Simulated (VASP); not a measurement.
# CaSe (P1) in VASP: single point with PBE

Aim: the single point of CaSe with PBE.

All numbers are computed with VASP 6.6.1; they aren't measurements. Logs are shortened: lines on timing, memory, paths and dates and some standing lists are left out, and cuts for length are marked.

## (1) The cell of the first run

The typed cell holds 16 atoms: a = 9.276 Å, b = 9.276 Å, c = 9.276 Å, α = 60.00°, β = 60.00°, γ = 60.00°.

## (2) Single point, PBE

File INCAR:

```
SYSTEM = CaSe
ALGO = Normal
EDIFF = 1E-6
ENCUT = 520
GGA = PE
ISIF = 2
ISMEAR = -1
LASPH = .True.
LCHARG = .True.
LELF = .True.
LREAL = Auto
LVHAR = .True.
LWAVE = .False.
NBANDS = 78
NELM = 100
PREC = Accurate
SIGMA = 0.052
```

File KPOINTS:

```
k-points
0
Gamma
  2 2 2
  0 0 0
```

File POSCAR:

```
CaSe
1.0
    0.0000000000      6.5591227423      6.5591227423
    6.5591227423      0.0000000000      6.5591227423
    6.5591227423      6.5591227423      0.0000000000
Ca Se
8 8
Direct
   -0.0105636840      0.0282777907     -0.0121530734
    0.0173260975     -0.0339025520      0.4970105193
   -0.0073342887      0.5077824628      0.0016220919
    0.0065897532      0.4795461411      0.5212110116
    0.4794359129      0.0077984514      0.0044330623
    0.5163416105     -0.0023437585      0.4900679750
    0.4892706885      0.4934447223      0.0226494466
    0.5241196323      0.4958989377      0.4852845609
    0.1083099109      0.1319121526      0.1335480421
    0.1298919891      0.1335682430      0.6202493321
    0.1178284857      0.6167044983      0.1477271486
    0.1347871560      0.6277916517      0.6190511536
    0.6335979922      0.1310018174      0.1067411036
    0.6356818074      0.1238533005      0.6162465864
    0.6257797210      0.6305619154      0.1142321968
    0.6064158511      0.6165316855      0.6370658340
```

Potentials or basis: VASP PAW PBE potentials, release 64 (Ca_sv, Se).

On the command line:

```bash
cat potpaw_PBE.64/Ca_sv/POTCAR potpaw_PBE.64/Se/POTCAR > POTCAR
mpirun -np 1 vasp_std > vasp.out
```

OUTCAR:

```text
SYSTEM = CaSe
   EDIFF = 1E-6
   ENCUT = 520
   GGA = PE
   ISIF = 2
   ISMEAR = -1
   LASPH = .True.
   LREAL = Auto
   NELM = 100
   PREC = Accurate

 ion  position               nearest neighbor table
   1  0.989  0.028  0.988-  13 2.70  10 2.79   9 2.80
   2  0.017  0.966  0.497-  12 2.56   9 2.78  14 2.90
   3  0.993  0.508  0.002-  15 2.78   9 2.85  11 2.88  12 2.90
   4  0.007  0.480  0.521-  10 2.62  11 2.83  12 2.84
   5  0.479  0.008  0.004-   9 2.81  15 2.86  13 2.89  14 2.95
   6  0.516  0.998  0.490-  14 2.82  16 2.90  13 2.90  10 2.93
   7  0.489  0.493  0.023-  13 2.76  15 2.78  11 2.81  16 2.92
   8  0.524  0.496  0.485-  16 2.71  15 2.82  14 2.82  12 2.95
   9  0.108  0.132  0.134-   2 2.78   1 2.80   5 2.81   3 2.85
  10  0.130  0.134  0.620-   4 2.62   1 2.79   6 2.93
  11  0.118  0.617  0.148-   7 2.81   4 2.83   3 2.88
  12  0.135  0.628  0.619-   2 2.56   4 2.84   3 2.90   8 2.95
  13  0.634  0.131  0.107-   1 2.70   7 2.76   5 2.89   6 2.90
  14  0.636  0.124  0.616-   6 2.82   8 2.82   2 2.90   5 2.95
  15  0.626  0.631  0.114-   7 2.78   3 2.78   8 2.82   5 2.86
  16  0.606  0.617  0.637-   8 2.71   6 2.90   7 2.92

  LATTYP: Found a face centered cubic cell.
 ALAT       =    13.1182454846

  Lattice vectors:

 A1 = (   0.0000000000,   6.5591227423,   6.5591227423)
 A2 = (   6.5591227423,   0.0000000000,   6.5591227423)
 A3 = (   6.5591227423,   6.5591227423,   0.0000000000)

Analysis of symmetry for initial positions (statically):
=====================================================================
 Subroutine PRICEL returns:
 Original cell was already a primitive cell.

 Routine SETGRP: Setting up the symmetry group for a
 face centered cubic supercell.

 Subroutine GETGRP returns: Found  1 space group operations
 (whereof  1 operations were pure point group operations)
 out of a pool of 48 trial point group operations.

The static configuration has the point symmetry C_1 .

Analysis of symmetry for dynamics (positions and initial velocities):
=====================================================================
 Subroutine PRICEL returns:
 Original cell was already a primitive cell.

 Routine SETGRP: Setting up the symmetry group for a
 face centered cubic supercell.

 Subroutine GETGRP returns: Found  1 space group operations
 (whereof  1 operations were pure point group operations)
 out of a pool of 48 trial point group operations.

The dynamic configuration has the point symmetry C_1 .

 Subroutine INISYM returns: Found  1 space group operations
 (whereof  1 operations are pure point group operations),
 and found     1 'primitive' translations

----------------------------------------------------------------------------------------

                                     Primitive cell

  volume of cell :     564.3744

  direct lattice vectors                    reciprocal lattice vectors
     0.000000000  6.559122742  6.559122742    -0.076229706  0.076229706  0.076229706
     6.559122742  0.000000000  6.559122742     0.076229706 -0.076229706  0.076229706
     6.559122742  6.559122742  0.000000000     0.076229706  0.076229706 -0.076229706

  length of vectors
     9.276000339  9.276000339  9.276000339     0.132033724  0.132033724  0.132033724

  position of ions in fractional coordinates (direct lattice)
     0.989436316  0.028277791  0.987846927
     0.017326098  0.966097448  0.497010519
     0.992665711  0.507782463  0.001622092
     0.006589753  0.479546141  0.521211012
     0.479435913  0.007798451  0.004433062
     0.516341610  0.997656242  0.490067975
[... 8 lines left out ...]
     0.625779721  0.630561915  0.114232197
     0.606415851  0.616531685  0.637065834

  ion indices of the primitive-cell ions
   primitive index   ion index
                 1           1
                 2           2
                 3           3
                 4           4
                 5           5
                 6           6
[... 8 lines left out ...]
                15          15
                16          16

----------------------------------------------------------------------------------------

 KPOINTS: k-points

Automatic generation of k-mesh.
 Grid dimensions read from file:
 generate k-points for:    2    2    2

 Generating k-lattice:

  Cartesian coordinates                     Fractional coordinates (reciprocal lattice)
    -0.038114853  0.038114853  0.038114853     0.500000000  0.000000000  0.000000000
     0.038114853 -0.038114853  0.038114853     0.000000000  0.500000000  0.000000000
     0.038114853  0.038114853 -0.038114853     0.000000000  0.000000000  0.500000000

  Length of vectors
     0.066016862  0.066016862  0.066016862

  Shift w.r.t. Gamma in fractional coordinates (k-lattice)
     0.000000000  0.000000000  0.000000000

 Subroutine IBZKPT returns following result:
 ===========================================

 Found      8 irreducible k-points:

 Following reciprocal coordinates:
            Coordinates               Weight
  0.000000  0.000000  0.000000      1.000000
  0.500000  0.000000  0.000000      1.000000
  0.000000  0.500000  0.000000      1.000000
  0.000000  0.000000  0.500000      1.000000
  0.500000  0.500000  0.500000      1.000000
  0.500000  0.500000  0.000000      1.000000
  0.000000  0.500000  0.500000      1.000000
  0.500000  0.000000  0.500000      1.000000
   k-points           NKPTS =      8   k-points in BZ     NKDIM =      8   number of bands    NBANDS=     78
   number of dos      NEDOS =    301   number of ions     NIONS =     16
   total plane-waves  NPLWV = 343000
   dimension x,y,z NGX =    70 NGY =   70 NGZ =   70
   dimension x,y,z NGXF=   140 NGYF=  140 NGZF=  140
   ions per type =               8   8
   NGX,Y,Z   is equivalent  to a cutoff of  12.55, 12.55, 12.55 a.u.
   NGXF,Y,Z  is equivalent  to a cutoff of  25.09, 25.09, 25.09 a.u.
 SYSTEM =  CaSe
   PREC   = accura    normal or accurate (medium, high low for compatibility)
   ISTART =      0    job   : 0-new  1-cont  2-samecut
   ICHARG =      2    charge: 1-file 2-atom 10-const
   ISPIN  =      1    spin polarized calculation?
   LNONCOLLINEAR =      F non collinear calculations
   LSORBIT =      F    spin-orbit coupling
   LASPH  =      T    aspherical Exc in radial PAW
   ENCUT  =  520.0 eV  38.22 Ry    6.18 a.u.  17.25 17.25 17.25*2*pi/ulx,y,z
   NELM   =    100;   NELMIN=  2; NELMDL= -5     # of ELM steps
   EDIFF  = 0.1E-05   stopping-criterion for ELM
   LREAL  =      T    real-space projection
   EDIFFG = 0.1E-04   stopping-criterion for IOM
   NSW    =      0    number of steps for IOM
   IBRION =     -1    ionic relax: 0-MD 1-quasi-New 2-CG
   NFREE  =      0    steps in history (QN), initial steepest desc. (CG)
   ISIF   =      2    stress and relaxation
   ISYM   =      2    0-nonsym 1-usesym 2-fastsym
   POTIM  = 0.5000    time-step for ionic-motion
   TEBEG  =    0.0;   TEEND  =   0.0 temperature during run
   PSTRESS=    0.0 pullay stress
   NELECT =     128.0000    total number of electrons
   NUPDOWN=      -1.0000    fix difference up-down
   EMIN   =  10.00;   EMAX   =-10.00  energy-range for DOS
   EFERMI =   0.00;   METHOD = LEGACY
   ISMEAR =    -1;   SIGMA  =   0.05  broadening in eV -4-tet -1-fermi 0-gaus
   EFERMI_NEDOS =   21; number of points for ismear=-14 and -15
   IALGO  =     38    algorithm
   IMIX   =      4    mixing-type and parameters
     AMIX     =   0.40;   BMIX     =  1.00
     AMIX_MAG =   1.60;   BMIX_MAG =  1.00
  volume/ion in A,a.u.               =      35.27       238.04
  Fermi-wavevector in a.u.,A,eV,Ry     =   0.998364  1.886635 13.561354  0.996731
  Thomas-Fermi vector in A             =   2.130583
   LORBIT       =      0    0 simple, 1 ext, 2 COOP (PROOUT), +10 PAW based schemes
   GGA     = PE    functional components
   LHFCALC =     F    Hartree Fock is set to
   AEXX    =    0.0000 exact exchange contribution
   IVDW    =     0    specifies the selected vdW correction
   LEPSILON=     F    determine dielectric tensor
   LRPA    =     F    only Hartree local field effects (RPA)
 non-spin polarized calculation
  energy-cutoff  :      520.00
  volume of cell :      564.37
 maximum number of plane-waves:     15284
 NGX is ok and might be reduce to    70
   NGX = 35   NGY = 35   NGZ = 35

 number of electron     127.9999999 magnetization

 Free energy of the ion-electron system (eV)
  ---------------------------------------------------
  ext. energy  EPLUGINS =         0.00000000
  ---------------------------------------------------
  free energy    TOTEN  =       -70.96975363 eV

  energy without entropy =      -70.96975363  energy(sigma->0) =      -70.96975363

 E-fermi :   1.2696     XC(G=0):  -7.6194

 val. band max:       -0.0172308734   @ k =   0.0000   0.0000   0.0000
 cond. band min:       2.7946324706   @ k =   0.0000   0.0000   0.0000
 fundamental gap:      2.8118633439
 Fermi energy:         1.2695814738

 k-point     1 :       0.0000    0.0000    0.0000
  band No.  band energies     occupation
      1     -39.6405      2.00000
      2     -39.5084      2.00000
      3     -39.4692      2.00000
      4     -39.3654      2.00000
      5     -39.2684      2.00000
      6     -39.2427      2.00000
[... 68 lines left out ...]
     75       4.8302      0.00000
     76       4.9352      0.00000

 k-point     2 :       0.5000    0.0000    0.0000
  band No.  band energies     occupation
      1     -39.6405      2.00000
      2     -39.5084      2.00000
      3     -39.4692      2.00000
      4     -39.3654      2.00000
      5     -39.2684      2.00000
      6     -39.2427      2.00000
[... 68 lines left out ...]
     75       4.7242      0.00000
     76       4.8049      0.00000

 k-point     3 :       0.0000    0.5000    0.0000
  band No.  band energies     occupation
      1     -39.6405      2.00000
      2     -39.5084      2.00000
      3     -39.4692      2.00000
      4     -39.3654      2.00000
      5     -39.2684      2.00000
      6     -39.2427      2.00000
[... 384 lines left out ...]
     75       4.6850      0.00000
     76       4.7150      0.00000

 k-point     8 :       0.5000    0.0000    0.5000
  band No.  band energies     occupation
      1     -39.6405      2.00000
      2     -39.5084      2.00000
      3     -39.4692      2.00000
      4     -39.3654      2.00000
      5     -39.2684      2.00000
      6     -39.2427      2.00000
[... 68 lines left out ...]
     75       4.6855      0.00000
     76       4.7217      0.00000
 [bands above 76 left out]

------------------------ aborting loop because EDIFF is reached ----------------------------------------

  FORCE on cell =-STRESS in cart. coord.  units (eV):
  Direction    XX          YY          ZZ          XY          YZ          ZX
  --------------------------------------------------------------------------------------
  -------------------------------------------------------------------------------------
  Total        3.3725730      3.5906974      3.3491609     -1.5184695     -1.3263107      2.1846219
  in kB        9.5742479     10.1934717      9.5077844     -4.3107156     -3.7652045      6.2018263
  external PRESSURE =       9.7585013 kB  Pullay stress =       0.0000000 kB

 VOLUME and BASIS-vectors are now :
 -----------------------------------------------------------------------------
  energy-cutoff  :      520.00
  volume of cell :      564.37
      direct lattice vectors                 reciprocal lattice vectors
     0.000000000  6.559122742  6.559122742    -0.076229706  0.076229706  0.076229706
     6.559122742  0.000000000  6.559122742     0.076229706 -0.076229706  0.076229706
     6.559122742  6.559122742  0.000000000     0.076229706  0.076229706 -0.076229706

 POSITION                                       TOTAL-FORCE (eV/Angst)
 -----------------------------------------------------------------------------------
      6.66489     12.96924      6.67531        -0.700021      0.689173     -0.252160
      9.59670      3.37360      6.45040         1.447355     -0.680770      0.852613
      3.34125      6.52166      9.84162        -0.028417      0.269378      0.377900
      6.56409      3.46191      3.18863         0.693497     -0.987089      0.367241
      0.08023      3.17376      3.19583        -0.318253      0.011529      0.408161
      9.75817      6.60116      9.93050        -0.022271     -0.063528     -0.309298
[... 8 lines left out ...]
      4.88520      4.85383      8.24050         0.263264     -0.074006      0.138444
      8.22250      8.15615      8.02146         0.328423      0.521576      0.602327
 -----------------------------------------------------------------------------------
    total drift:                               -0.002737     -0.008820      0.011614

  FREE ENERGIE OF THE ION-ELECTRON SYSTEM (eV)
  ---------------------------------------------------
  free  energy   TOTEN  =       -70.9697536347 eV

  energy  without entropy=      -70.9697536347  energy(sigma->0) =      -70.96975363
```

It took 24 min on 1 thread of Intel Xeon 8259CL, shared host; peak memory 0.79 GiB.

Results:

```yaml
Free_energy: -70.9698 eV
Pressure: 1.0 GPa
Largest_force: 1.813 eV/Å
Band_gap_on_the_k_mesh: 2.81 eV
```

Forces on the atoms (eV/Å):
```
Ca  -0.700  0.689 -0.252
Ca   1.447 -0.681  0.853
Ca  -0.028  0.269  0.378
Ca   0.693 -0.987  0.367
Ca  -0.318  0.012  0.408
Ca  -0.022 -0.064 -0.309
Ca  -0.135 -0.615  0.168
Ca   0.017 -0.222 -0.456
Se  -0.074 -0.107  0.251
Se  -1.046  0.486 -0.552
Se   0.169 -0.459  0.176
Se  -0.795  1.068 -0.829
Se   0.191 -0.091 -0.734
Se   0.010  0.255 -0.209
Se   0.263 -0.074  0.138
Se   0.328  0.522  0.602
```

Levels at points of the mesh, in eV from the valence-band top:
```tsv
k point	band 61	band 62	band 63	band 64	band 65	band 66	band 67	band 68
(0.00, 0.00, 0.00)	-0.17	-0.12	-0.06	0.00	2.81	3.20	3.29	3.34
(0.50, 0.00, 0.00)	-0.24	-0.18	-0.16	-0.07	3.63	3.68	3.77	3.84
(0.00, 0.50, 0.00)	-0.20	-0.19	-0.17	0.00	3.65	3.73	3.78	3.80
(0.00, 0.00, 0.50)	-0.18	-0.16	-0.10	-0.08	3.63	3.70	3.82	3.88
(0.50, 0.50, 0.50)	-0.26	-0.15	-0.12	0.00	3.63	3.68	3.77	3.82
(0.50, 0.50, 0.00)	-0.25	-0.21	-0.15	-0.10	3.40	3.51	3.93	3.97
(0.00, 0.50, 0.50)	-0.20	-0.17	-0.14	-0.10	3.40	3.52	3.94	3.97
(0.50, 0.00, 0.50)	-0.25	-0.21	-0.10	-0.01	3.38	3.54	3.93	3.96
```

Caveat: forces of over 1 eV/Å act on the atoms, so gaps and moduli don't describe the material at rest.
